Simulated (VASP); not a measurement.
The system is Os.

```
Os
1.0
     0.00000    2.77825    2.77825
     2.77825    0.00000    2.77825
     2.77825    2.77825    0.00000
Os
2
Direct
  0.00000 0.00000 0.00000
  0.25000 0.25000 0.25000
```

This isn't the form of Os at room conditions, which is hcp.

Base run:

* Program: VASP 6.6.1
* Functional: PBEsol
* Potentials or basis: VASP PAW PBE potentials, release 64 (Os)
* Cutoff: 600 eV
* k mesh: 10 × 10 × 10
* Occupations: fermi-dirac, width 0.08 eV
* Spin: no spin polarisation

Its results: band gap on the k mesh zero (bands 8 and 9 overlap by 1.11 eV); pressure -7.1 GPa.

Task: The run is repeated on the same cell with these changes: functional from PBEsol to r2SCAN; cutoff from 600 eV to 580 eV; further incar settings from ALGO = Normal; EDIFF = 1e-06; NBANDS = 15 to ALGO = Normal; EDIFF = 1e-08; NBANDS = 15. What comes out?

Result: Band gap on the k mesh zero (bands 8 and 9 overlap by 1.16 eV); pressure -5.3 GPa.

Caveats: the cell stands under tension; the PAW data sets were made with another functional, which shifts forces and pressure a little; spin-orbit coupling is left out, which moves the levels of the heavy elements.

Time and hardware: of two timed runs behind this (inputs of 2 atoms), the shorter took 16 s of wall time and the longer 97 s, on one MPI rank of Intel Xeon 8481C. For example: PBEsol single point, 16 s. Launch command: `mpirun -np 1 vasp_std > vasp.out`. The hosts were shared with other jobs, which can slow a run.
